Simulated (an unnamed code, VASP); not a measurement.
ScAlN2: VASP beside the unnamed code

```
CELL_PARAMETERS angstrom
3.87304 0.00000 0.00000
-1.93652 3.35415 0.00000
0.00000 0.00000 4.35444
ATOMIC_POSITIONS crystal
Sc 0.00000 0.00000 0.50000
Al 0.00000 0.00000 0.00000
N 0.33333 0.66667 0.50000
N 0.66667 0.33333 0.50000
```

Alike in both runs: task relaxation of cell and atoms; functional PBE; k mesh 6 × 6 × 4; occupations gaussian, width 0.1 eV; no spin polarisation.

|  | VASP | unnamed code |
| --- | --- | --- |
| version | VASP 6.6.1 | unnamed code |
| potentials or method | VASP PAW PBE potentials, release 64 (Sc_sv, Al, N), cutoff 600 eV | scalar-relativistic, plane waves, PAW |
| valence electrons in the cell | 24 | 24 |

VASP gave:

```
gap on the k mesh at the Fermi level, each at its own relaxed structure (eV) : none
relaxed volume (Å³/atom)                                                     : 17.70
relaxed cell length with the largest relative difference (Å)                 : 5.730
```

What did the unnamed code give for the same quantities?

gap on the k mesh at the Fermi level, each at its own relaxed structure (eV): none; relaxed volume (Å³/atom): 18.99; relaxed cell length with the largest relative difference (Å): 6.310.

A gap of «none» marks a metal or a gap that the smearing closes. One of these differences is far larger than is usual between the two programs; its cause wasn't traced.

The k mesh is coarse, so the values compare programs but aren't converged. Noted on VASP's run: the volume moved by over 15 %.

Time and hardware:

- unnamed code: 25 s of wall time on 1 thread of an Arm Neoverse V2, started by `dft run input.yaml --threads 1 --pin off --max-ram 2560MiB --backend cpu --events-out ev --progress --plain --runs-dir out`.

Each run was timed once on a host shared with other jobs, which can slow it. The unnamed code's time covers its whole relaxation, of 17 steps. The unnamed code was a development build. These times show the scale of the cost.
